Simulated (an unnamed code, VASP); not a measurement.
One calculation of MgS, two programs

```
CELL_PARAMETERS angstrom
0.00000 2.59096 2.59096
2.59096 0.00000 2.59096
2.59096 2.59096 0.00000
ATOMIC_POSITIONS crystal
Mg 0.00000 0.00000 0.00000
S 0.50000 0.50000 0.50000
```

Alike in both runs: functional PBEsol; k mesh 16 × 16 × 16; occupations fermi-dirac, width 0.05 eV; no spin polarisation.

The unnamed code relaxed the structure, and its values are those at the end. VASP's run is a single point on that final structure, the one shown.

|  | VASP | unnamed code |
| --- | --- | --- |
| version | VASP 6.6.1 | unnamed code |
| potentials or method | VASP PAW PBE potentials, release 64 (Mg, S) | PAW with the unnamed code's default frozen-core files, scalar-relativistic |
| plane-wave cutoff (eV) | 520 | 420 |
| valence electrons in the cell | 8 | 16 |

```tsv
	VASP	unnamed code	unnamed code less VASP
pressure (GPa)	-0.2	0.0	+0.20
```

VASP's potentials were made for PBE, not for PBEsol. The functional is the same, so the differences come from potentials, cutoffs and numerics. VASP's potentials hold 8 valence electrons a cell and the unnamed code's 16, so a difference there can come from the potentials and not from the codes.

Time and hardware:

- unnamed code: 10 s of wall time on 1 thread of an Arm Neoverse V1, started by `dft run input.yaml --threads 1 --pin off --max-ram 2560MiB --backend cpu --events-out ev --progress --plain --runs-dir out`.

Each run was timed once on a host shared with other jobs, which can slow it. The unnamed code's time covers its whole relaxation, of 4 steps. The unnamed code was a development build. These times show the scale of the cost.
